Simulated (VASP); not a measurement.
Runs of VASP 6.6.1 on Lu. The structure is that of space group Im-3m (No. 229), or close to it. The cells are those of the table. This isn't the form of Lu at room conditions, which is hcp.

```tsv
task	cell	cutoff (eV)	gap on the mesh (eV)	pressure (GPa)
single point	a = 3.111 Å, angles 109.5°, 1 atom	520	none	15.3
relaxation of cell and atoms	relaxed to 30 GPa from a = 3.385 Å, angles 109.5°, 1 atom	600	none	29.9
relaxation of cell and atoms	relaxed to 15 GPa from a = 3.385 Å, angles 109.5°, 1 atom	600	none	14.9
single point	a = 2.972 Å, angles 109.5°, 1 atom	520	none	(a)
single point	a = 3.370 Å, angles 109.5°, 1 atom	520	none	0.2
relaxation of cell and atoms	relaxed from a = 3.385 Å, angles 109.5°, 1 atom	600	none	0.0
single point	a = 2.868 Å, angles 109.5°, 1 atom	520	none	46.6
```

Alike in all rows: level r2SCAN; potentials or basis VASP PAW PBE potentials, release 64 (Lu); no spin polarisation; k mesh 8 × 8 × 8; smearing methfessel-paxton 0.05 eV.

Question: Fill in the values left out.

Answer: (a) 31.1.

Caveats: the PAW data sets were made with another functional, which shifts forces and pressure a little; spin-orbit coupling is left out, which moves the levels of the heavy elements; the cell stands under pressure (at least some runs); the cell is relaxed towards a set pressure, so the run minimises the enthalpy, not the energy (at least some runs).

A k mesh can miss the band edges, and the runs leave out spin-orbit coupling on Lu.

A gap of «none» marks levels without a gap at the run's occupations.

Wall times: r2SCAN single point (4 runs), 77 s to 2.1 min each; r2SCAN cell relaxation (3 runs), 5.3 to 12 min each. They ran on one MPI rank of virtual AMD Turin. Launch command: `mpirun -np 1 vasp_std > vasp.out`. This isn't a like-for-like benchmark. The hosts were shared with other jobs, which can slow a run.
